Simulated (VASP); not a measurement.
# GaSb3 (Pm-3m) in VASP: notebook

Runs on GaSb3. Level: PBE. Tasks: relaxation of cell and atoms, single point.

All numbers are computed with VASP 6.6.1; they aren't measurements. Logs are shortened: lines on timing, memory, paths and dates and some standing lists are left out, and cuts for length are marked.

## (1) The cell of the first run

The structure is cubic, space group Pm-3m (No. 221). The conventional cell has a = 5.404 Å, b = 5.404 Å, c = 5.404 Å, α = 90.00°, β = 90.00°, γ = 90.00°. Ga (site symmetry m-3m) has 6 Sb at 2.70 Å within 3.6 Å. Sb (site symmetry 4/mmm) has 2 Ga at 2.70 Å within 3.6 Å.

## (2) Relaxation of cell and atoms, PBE

INCAR reads:

```
SYSTEM = GaSb3
  PREC = Accurate
  ENCUT = 500
  EDIFF = 1E-7
  ISMEAR = 0
  SIGMA = 0.01
  LREAL = .False.
  LASPH = .True.
  NELM = 120
  ALGO = Normal
  ISIF = 3
  LWAVE = .False.
  LCHARG = .False.
  GGA = PE
  IBRION = 2
  NSW = 60
  EDIFFG = -0.02
  GGA_COMPAT = .False.
  NELMIN = 4
```

KPOINTS reads:

```
regular mesh
0
Gamma
  3 3 3
  0 0 0
```

POSCAR reads:

```
GaSb3
1.0
    5.4037921551      0.0000000000      0.0000000000
    0.0000000000      5.4037921551      0.0000000000
    0.0000000000      0.0000000000      5.4037921551
Ga Sb
1 3
Direct
    0.0000000000      0.0000000000      0.0000000000
    0.5000000000      0.0000000000      0.0000000000
    0.0000000000      0.0000000000      0.5000000000
    0.0000000000      0.5000000000      0.0000000000
```

Potentials or basis: VASP PAW PBE potentials, release 64 (Ga_d, Sb).

On the command line:

```
cat potpaw_PBE.64/Ga_d/POTCAR potpaw_PBE.64/Sb/POTCAR > POTCAR
mpirun -np 1 vasp_std > vasp.out
```

OUTCAR:

```text
SYSTEM = GaSb3
   PREC = Accurate
   ENCUT = 500
   EDIFF = 1E-7
   ISMEAR = 0
   LREAL = .False.
   LASPH = .True.
   NELM = 120
   ISIF = 3
   GGA = PE
   IBRION = 2
   NSW = 60
   EDIFFG = -0.02
   NELMIN = 4

 ion  position               nearest neighbor table
   1  0.000  0.000  0.000-   2 2.70   3 2.70   4 2.70   3 2.70   4 2.70   2 2.70
   2  0.500  0.000  0.000-   1 2.70   1 2.70
   3  0.000  0.000  0.500-   1 2.70   1 2.70
   4  0.000  0.500  0.000-   1 2.70   1 2.70

  LATTYP: Found a simple cubic cell.
 ALAT       =     5.4037921551

  Lattice vectors:

 A1 = (   5.4037921551,   0.0000000000,   0.0000000000)
 A2 = (   0.0000000000,   5.4037921551,   0.0000000000)
 A3 = (   0.0000000000,   0.0000000000,   5.4037921551)

Analysis of symmetry for initial positions (statically):
=====================================================================
 Subroutine PRICEL returns:
 Original cell was already a primitive cell.

 Routine SETGRP: Setting up the symmetry group for a
 simple cubic supercell.

 Subroutine GETGRP returns: Found 48 space group operations
 (whereof 48 operations were pure point group operations)
 out of a pool of 48 trial point group operations.

The static configuration has the point symmetry O_h .

Analysis of symmetry for dynamics (positions and initial velocities):
=====================================================================
 Subroutine PRICEL returns:
 Original cell was already a primitive cell.

 Routine SETGRP: Setting up the symmetry group for a
 simple cubic supercell.

 Subroutine GETGRP returns: Found 48 space group operations
 (whereof 48 operations were pure point group operations)
 out of a pool of 48 trial point group operations.

The dynamic configuration has the point symmetry O_h .

 Subroutine INISYM returns: Found 48 space group operations
 (whereof 48 operations are pure point group operations),
 and found     1 'primitive' translations

----------------------------------------------------------------------------------------

                                     Primitive cell

  volume of cell :     157.7960

  direct lattice vectors                    reciprocal lattice vectors
     5.403792155  0.000000000  0.000000000     0.185055230  0.000000000  0.000000000
     0.000000000  5.403792155  0.000000000     0.000000000  0.185055230  0.000000000
     0.000000000  0.000000000  5.403792155     0.000000000  0.000000000  0.185055230

  length of vectors
     5.403792155  5.403792155  5.403792155     0.185055230  0.185055230  0.185055230

[... 55 lines left out ...]
   ISTART =      0    job   : 0-new  1-cont  2-samecut
   ICHARG =      2    charge: 1-file 2-atom 10-const
   ISPIN  =      1    spin polarized calculation?
   LNONCOLLINEAR =      F non collinear calculations
   LSORBIT =      F    spin-orbit coupling
   LASPH  =      T    aspherical Exc in radial PAW
   ENCUT  =  500.0 eV  36.75 Ry    6.06 a.u.   9.85  9.85  9.85*2*pi/ulx,y,z
   NELM   =    120;   NELMIN=  4; NELMDL= -5     # of ELM steps
   EDIFF  = 0.1E-06   stopping-criterion for ELM
   LREAL  =      F    real-space projection
   EDIFFG = -.2E-01   stopping-criterion for IOM
   NSW    =     60    number of steps for IOM
   IBRION =      2    ionic relax: 0-MD 1-quasi-New 2-CG
   NFREE  =      1    steps in history (QN), initial steepest desc. (CG)
   ISIF   =      3    stress and relaxation
   ISYM   =      2    0-nonsym 1-usesym 2-fastsym
   POTIM  = 0.5000    time-step for ionic-motion
   TEBEG  =    0.0;   TEEND  =   0.0 temperature during run
   PSTRESS=    0.0 pullay stress
   NELECT =      28.0000    total number of electrons
   NUPDOWN=      -1.0000    fix difference up-down
   EMIN   =  10.00;   EMAX   =-10.00  energy-range for DOS
   EFERMI =   0.00;   METHOD = LEGACY
   ISMEAR =     0;   SIGMA  =   0.01  broadening in eV -4-tet -1-fermi 0-gaus
   EFERMI_NEDOS =   21; number of points for ismear=-14 and -15
   IALGO  =     38    algorithm
   IMIX   =      4    mixing-type and parameters
     AMIX     =   0.40;   BMIX     =  1.00
     AMIX_MAG =   1.60;   BMIX_MAG =  1.00
  volume/ion in A,a.u.               =      39.45       266.21
  Fermi-wavevector in a.u.,A,eV,Ry     =   0.919946  1.738445 11.514612  0.846300
  Thomas-Fermi vector in A             =   2.045196
   LORBIT       =      0    0 simple, 1 ext, 2 COOP (PROOUT), +10 PAW based schemes
   GGA     = PE    functional components
   LHFCALC =     F    Hartree Fock is set to
   AEXX    =    0.0000 exact exchange contribution
   IVDW    =     0    specifies the selected vdW correction
   LEPSILON=     F    determine dielectric tensor
   LRPA    =     F    only Hartree local field effects (RPA)
 conjugate gradient relaxation of ions
 non-spin polarized calculation
 Gauss-broadening in eV      SIGMA  =   0.01
  energy-cutoff  :      500.00
  volume of cell :      157.80
 maximum number of plane-waves:      4020
 NGX is ok and might be reduce to    40

--------------------------------------- Ionic step        1  -------------------------------------------

 number of electron      28.0000019 magnetization

 Free energy of the ion-electron system (eV)
  ---------------------------------------------------
  ext. energy  EPLUGINS =         0.00000000
  ---------------------------------------------------
  free energy    TOTEN  =       -11.85131678 eV

  energy without entropy =      -11.84974637  energy(sigma->0) =      -11.85053158

------------------------ aborting loop because EDIFF is reached ----------------------------------------

  FORCE on cell =-STRESS in cart. coord.  units (eV):
  Direction    XX          YY          ZZ          XY          YZ          ZX
  --------------------------------------------------------------------------------------
  -------------------------------------------------------------------------------------
  Total        1.1970469      1.1970469      1.1970469     -0.0000000      0.0000000     -0.0000000
  in kB       12.1541846     12.1541846     12.1541846     -0.0000000      0.0000000     -0.0000000
  external PRESSURE =      12.1541846 kB  Pullay stress =       0.0000000 kB
[... 63 lines left out ...]
--------------------------------------- Ionic step        3  -------------------------------------------

 number of electron      28.0000017 magnetization

 Free energy of the ion-electron system (eV)
  ---------------------------------------------------
  ext. energy  EPLUGINS =         0.00000000
  ---------------------------------------------------
  free energy    TOTEN  =       -11.87266071 eV

  energy without entropy =      -11.87109029  energy(sigma->0) =      -11.87187550

 E-fermi :   2.6974     XC(G=0):  -7.7479

 val. band max:        2.5488743669   @ k =   0.3333   0.3333   0.0000
 cond. band min:       2.7042674443   @ k =   0.3333   0.3333   0.0000
 fundamental gap:      0.1553930774
 Fermi energy:         2.6974267408

 k-point     1 :       0.0000    0.0000    0.0000
  band No.  band energies     occupation
      1     -12.2612      2.00000
      2     -12.2612      2.00000
      3     -12.1676      2.00000
      4     -12.1676      2.00000
      5     -12.1676      2.00000
      6      -8.1260      2.00000
[... 104 lines left out ...]
  FREE ENERGIE OF THE ION-ELECTRON SYSTEM (eV)
  ---------------------------------------------------
  free  energy   TOTEN  =       -11.8726607055 eV

  energy  without entropy=      -11.8710902940  energy(sigma->0) =      -11.87187550

 reached required accuracy - stopping structural energy minimisation
```

Run time: 40 s. Hardware: 1 thread of Intel Xeon 8481C, shared host; peak memory 0.24 GiB.

Results:

| Property | Result |
| --- | --- |
| Free energy | -11.8727 eV |
| Relaxed volume | 40.90 Å³/atom |
| Relaxed cell | a = 5.469 Å, b = 5.469 Å, c = 5.469 Å, α = 90.00°, β = 90.00°, γ = 90.00° |
| Space group after relaxing (to 0.1 Å) | Pm-3m (No. 221) |
| Energy gained by relaxing | 5.3 meV/atom |
| Ionic steps | 3 |
| Pressure after relaxing | 0.0 GPa |
| Band gap on the k mesh | zero (bands 14 and 15 overlap by 0.60 eV) |

Step by step:
```csv
step,energy change (eV),largest force (eV/Å),pressure (GPa),volume (Å³)
1,0.0000,0.0000,1.22,157.80
2,-0.0207,0.0000,-0.20,164.73
3,-0.0213,0.0000,0.00,163.62
```

Final structure:
```cif
data_structure
_symmetry_space_group_name_H-M 'P 1'
_symmetry_Int_Tables_number 1
_cell_length_a 5.4695
_cell_length_b 5.4695
_cell_length_c 5.4695
_cell_angle_alpha 90.000
_cell_angle_beta 90.000
_cell_angle_gamma 90.000
_cell_volume 163.62
loop_
_atom_site_label
_atom_site_type_symbol
_atom_site_fract_x
_atom_site_fract_y
_atom_site_fract_z
_atom_site_occupancy
Ga1 Ga 0.00000 0.00000 0.00000 1
Sb1 Sb 0.50000 0.00000 0.00000 1
Sb2 Sb 0.00000 0.00000 0.50000 1
Sb3 Sb 0.00000 0.50000 0.00000 1
```

Caveat: the k points lie up to 0.38 Å⁻¹ apart in the final cell, too coarse for converged energies and pressures of a metal; semilocal functionals underestimate gaps, and a narrow one can read as zero; spin-orbit coupling is left out, which moves the levels of the heavy elements.

## (3) Single point, PBE

This run uses another cell than the first one, of 26.40 Å³/atom.

INCAR reads:

```
SYSTEM = GaSb3
ALGO = Normal ; EDIFF = 1E-6
ENCUT = 500 ; GGA = PE
GGA_COMPAT = .FALSE. ; ISIF = 2
ISMEAR = 0 ; LASPH = .TRUE.
LCHARG = .FALSE. ; LREAL = .FALSE.
LWAVE = .FALSE. ; NBANDS = 22
NELM = 120 ; PREC = Accurate
SIGMA = 0.01
```

KPOINTS reads:

```
k-points
0
G
  4 4 4
  0 0 0
```

POSCAR reads:

```
GaSb3
1.0
    4.7263789292      0.0000000000      0.0000000000
    0.0000000000      4.7263789292      0.0000000000
    0.0000000000      0.0000000000      4.7263789292
Ga Sb
1 3
Direct
    0.0000000000      0.0000000000      0.0000000000
    0.0000000000      0.5000000000      0.5000000000
    0.5000000000      0.0000000000      0.5000000000
    0.5000000000      0.5000000000      0.0000000000
```

Potentials or basis: VASP PAW PBE potentials, release 64 (Ga_d, Sb).

On the command line:

```
cat potpaw_PBE.64/Ga_d/POTCAR potpaw_PBE.64/Sb/POTCAR > POTCAR
mpirun -np 1 vasp_std > vasp.out
```

Wall time 16 s (1 thread of Intel Xeon (Emerald Rapids), shared host); peak memory 0.21 GiB.

It converged, with:

| Property | Result |
| --- | --- |
| Free energy | -14.4285 eV |
| Pressure | -0.1 GPa |
| Band gap on the k mesh | zero (bands 14 and 15 overlap by 4.87 eV) |

Levels at points of the mesh, in eV from the Fermi level:
| k point | band 11 | band 12 | band 13 | band 14 | band 15 | band 16 | band 17 | band 18 |
| --- | --- | --- | --- | --- | --- | --- | --- | --- |
| (0.00, 0.00, 0.00) | -4.23 | -4.21 | 0.85 | 0.85 | 0.85 | 1.81 | 1.81 | 1.81 |
| (0.50, 0.00, 0.00) | -2.87 | -1.93 | -1.93 | -0.95 | -0.74 | 1.84 | 2.51 | 2.51 |
| (0.50, 0.50, 0.00) | -1.34 | -1.34 | -1.24 | -1.00 | -0.95 | -0.95 | 0.97 | 3.68 |
| (0.50, 0.50, 0.50) | -4.88 | -4.88 | -4.88 | 3.92 | 3.92 | 4.20 | 4.20 | 4.20 |

Caveat: spin-orbit coupling is left out, which moves the levels of the heavy elements.

## (4) Relaxation of cell and atoms, PBE

This run uses another cell than the first one, of 26.40 Å³/atom.

INCAR reads:

```
SYSTEM = GaSb3
  ALGO = Normal
  EDIFF = 1E-7
  EDIFFG = -0.02
  ENCUT = 500
  GGA = PE
  GGA_COMPAT = .FALSE.
  IBRION = 2
  ISIF = 3
  ISMEAR = 0
  LASPH = .TRUE.
  LCHARG = .FALSE.
  LREAL = .FALSE.
  LWAVE = .FALSE.
  NELM = 120
  NELMIN = 4
  NSW = 60
  PREC = Accurate
  SIGMA = 0.01
```

KPOINTS is that of step 3.

POSCAR is that of step 3.

Potentials or basis: VASP PAW PBE potentials, release 64 (Ga_d, Sb).

On the command line:

```
cat potpaw_PBE.64/Ga_d/POTCAR potpaw_PBE.64/Sb/POTCAR > POTCAR
mpirun -np 1 vasp_std > vasp.out
```

OUTCAR:

```text
SYSTEM = GaSb3
   EDIFF = 1E-7
   EDIFFG = -0.02
   ENCUT = 500
   GGA = PE
   IBRION = 2
   ISIF = 3
   ISMEAR = 0
   LASPH = .TRUE.
   LREAL = .FALSE.
   NELM = 120
   NELMIN = 4
   NSW = 60
   PREC = Accurate

 ion  position               nearest neighbor table
   1  0.000  0.000  0.000-   2 3.34   3 3.34   4 3.34   2 3.34   3 3.34   2 3.34   4 3.34   2 3.34
                             3 3.34   4 3.34   3 3.34   4 3.34
[... 402 lines left out ...]
  --------------------------------------------------------------------------------------
  -------------------------------------------------------------------------------------
  Total       -0.0531204     -0.0531204     -0.0531204      0.0000000      0.0000000      0.0000000
  in kB       -0.8060952     -0.8060952     -0.8060952      0.0000000      0.0000000      0.0000000
  external PRESSURE =      -0.8060952 kB  Pullay stress =       0.0000000 kB

 VOLUME and BASIS-vectors are now :
 -----------------------------------------------------------------------------
  energy-cutoff  :      500.00
  volume of cell :      105.58
      direct lattice vectors                 reciprocal lattice vectors
     4.726378929  0.000000000  0.000000000     0.211578465  0.000000000  0.000000000
     0.000000000  4.726378929  0.000000000     0.000000000  0.211578465  0.000000000
     0.000000000  0.000000000  4.726378929     0.000000000  0.000000000  0.211578465

 POSITION                                       TOTAL-FORCE (eV/Angst)
 -----------------------------------------------------------------------------------
      0.00000      0.00000      0.00000         0.000000      0.000000      0.000000
      0.00000      2.36319      2.36319         0.000000      0.000000      0.000000
      2.36319      0.00000      2.36319         0.000000      0.000000      0.000000
      2.36319      2.36319      0.00000         0.000000      0.000000      0.000000
 -----------------------------------------------------------------------------------
    total drift:                                0.000000     -0.000000     -0.000000

  FREE ENERGIE OF THE ION-ELECTRON SYSTEM (eV)
  ---------------------------------------------------
  free  energy   TOTEN  =       -14.4284706034 eV

  energy  without entropy=      -14.4279083752  energy(sigma->0) =      -14.42818949

 reached required accuracy - stopping structural energy minimisation
```

OSZICAR:

```text
N       E                     dE             d eps       ncg     rms          rms(c)
DAV:   1     0.160420480971E+03    0.16042E+03   -0.11850E+04   368   0.160E+03
DAV:   2    -0.432857624925E+00   -0.16085E+03   -0.15719E+03   410   0.325E+02
DAV:   3    -0.139288215723E+02   -0.13496E+02   -0.12404E+02   434   0.869E+01
DAV:   4    -0.144496318961E+02   -0.52081E+00   -0.49190E+00   462   0.154E+01
DAV:   5    -0.144628211021E+02   -0.13189E-01   -0.13125E-01   492   0.249E+00    0.297E+00
DAV:   6    -0.144381704663E+02    0.24651E-01   -0.35204E-02   472   0.218E+00    0.168E+00
DAV:   7    -0.144285160601E+02    0.96544E-02   -0.26670E-02   448   0.119E+00    0.862E-02
DAV:   8    -0.144284566138E+02    0.59446E-04   -0.20849E-03   468   0.552E-01    0.435E-02
DAV:   9    -0.144284694897E+02   -0.12876E-04   -0.85635E-05   486   0.771E-02    0.197E-02
DAV:  10    -0.144284712175E+02   -0.17278E-05   -0.68105E-06   450   0.207E-02    0.255E-03
DAV:  11    -0.144284706949E+02    0.52257E-06   -0.15983E-06   430   0.683E-03    0.958E-04
DAV:  12    -0.144284706034E+02    0.91532E-07   -0.91378E-08   288   0.209E-03
   1 F= -.14428471E+02 E0= -.14428189E+02  d E =-.144285E+02
```

CONTCAR:

```text
GaSb3
   1.00000000000000
     4.7263789292000000    0.0000000000000000    0.0000000000000000
     0.0000000000000000    4.7263789292000000    0.0000000000000000
     0.0000000000000000    0.0000000000000000    4.7263789292000000
  Ga              Sb
     1     3
Direct
     0.0000000000000000    0.0000000000000000    0.0000000000000000
     0.0000000000000000    0.5000000000000000    0.5000000000000000
     0.5000000000000000    0.0000000000000000    0.5000000000000000
     0.5000000000000000    0.5000000000000000    0.0000000000000000

  0.00000000E+00  0.00000000E+00  0.00000000E+00
  0.00000000E+00  0.00000000E+00  0.00000000E+00
  0.00000000E+00  0.00000000E+00  0.00000000E+00
  0.00000000E+00  0.00000000E+00  0.00000000E+00
```

Wall time 20 s (1 thread of Intel Xeon (Emerald Rapids), shared host); peak memory 0.21 GiB.

What came out:

* Free energy: -14.4285 eV
* Pressure after relaxing: -0.1 GPa
* Band gap on the k mesh: zero (bands 14 and 15 overlap by 4.87 eV)

Final structure:
```cif
data_structure
_symmetry_space_group_name_H-M 'P 1'
_symmetry_Int_Tables_number 1
_cell_length_a 4.7264
_cell_length_b 4.7264
_cell_length_c 4.7264
_cell_angle_alpha 90.000
_cell_angle_beta 90.000
_cell_angle_gamma 90.000
_cell_volume 105.58
loop_
_atom_site_label
_atom_site_type_symbol
_atom_site_fract_x
_atom_site_fract_y
_atom_site_fract_z
_atom_site_occupancy
Ga1 Ga 0.00000 0.00000 0.00000 1
Sb1 Sb 0.00000 0.50000 0.50000 1
Sb2 Sb 0.50000 0.00000 0.50000 1
Sb3 Sb 0.50000 0.50000 0.00000 1
```

Caveat: the relaxation stopped at its first step, so nothing moved; spin-orbit coupling is left out, which moves the levels of the heavy elements.

(Part 1 of 2 ends here.)

The gap in the log of VASP goes by the Fermi energy; the results here count the filled bands.